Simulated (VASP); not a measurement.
Here is a VASP 6.6.1 calculation.

File INCAR:

```
SYSTEM = MnRh
  PREC = Accurate
  ENCUT = 520
  EDIFF = 1E-6
  ISMEAR = 0
  SIGMA = 0.2
  LREAL = .FALSE.
  LASPH = .TRUE.
  NELM = 150
  ALGO = Normal
  ISIF = 2
  LWAVE = .FALSE.
  LCHARG = .FALSE.
  ISPIN = 2
  MAGMOM = 3.53 0.67
  LORBIT = 11
  LMAXMIX = 4
  NBANDS = 25
```

The input KPOINTS:

```
regular mesh
0
G
  14 14 14
  0 0 0
```

POSCAR

```
MnRh
1.0
    2.9538933507      0.0000000000      0.0000000000
    0.0000000000      2.9538933507      0.0000000000
    0.0000000000      0.0000000000      2.9538933507
Mn Rh
1 1
Direct
    0.0000000000      0.0000000000      0.0000000000
    0.5000000000      0.5000000000      0.5000000000
```

Potentials or basis: VASP PAW LDA potentials, release 64 (Mn_pv, Rh_pv).

Run with:

```console
$ cat potpaw_LDA.64/Mn_pv/POTCAR potpaw_LDA.64/Rh_pv/POTCAR > POTCAR
$ mpirun -np 1 vasp_std > vasp.out
```

**Question.** Predict the net moment.

**Answer.** 3.92 μB per cell.

**Question.** What does it give for the site moments?

**Answer.** Mn +3.19; Rh +0.62 μB.

**Question.** What does it give for the pressure?

**Answer.** -0.1 GPa.

Time and hardware: the LDA single point behind this (2 atoms in its input) took 1.8 min (wall time) on one MPI rank of Intel Xeon (Emerald Rapids). The host was shared with other jobs, which can slow a run.
